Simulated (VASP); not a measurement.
A run of VASP 6.6.1 is set up as follows.

INCAR

```
SYSTEM = BeSi
PREC = Accurate ; ENCUT = 520
EDIFF = 1E-6 ; ISMEAR = 0
SIGMA = 0.1 ; LREAL = .FALSE.
LASPH = .TRUE. ; NELM = 120
ALGO = Normal ; ISIF = 2
LWAVE = .FALSE. ; LCHARG = .TRUE.
LDIPOL = .TRUE. ; IDIPOL = 3
DIPOL = 0.5 0.5 0.294 ; GGA = PE
LELF = .TRUE. ; LVHAR = .TRUE.
LVACPOTAV = .TRUE. ; NBANDS = 10
GGA_COMPAT = .FALSE. ; NELMDL = -8
```

The input KPOINTS:

```
Automatic mesh
0
G
  18 18 1
  0 0 0
```

POSCAR

```
BeSi
1.0
    3.7740534488      0.0000000000      0.0000000000
   -1.8870267244      3.2684261619      0.0000000000
    0.0000000000      0.0000000000     23.8000000000
Be Si
1 1
Direct
    0.6666666667      0.3333333333      0.2941176471
    0.0000000000      0.0000000000      0.2941176471
```

Potentials or basis: VASP PAW PBE potentials, release 64 (Be, Si).

Command:

```bash
$ cat potpaw_PBE.64/Be/POTCAR potpaw_PBE.64/Si/POTCAR > POTCAR
$ mpirun -np 1 vasp_std > vasp.out
```

Question: Estimate the band gap on the k mesh.

Answer: Zero (bands 3 and 4 overlap by 1.65 eV).

Timing: the PBE single point behind this (2 atoms in its input) took 3.7 min of wall time on one MPI rank of Intel Xeon (Emerald Rapids). The host was shared with other jobs.
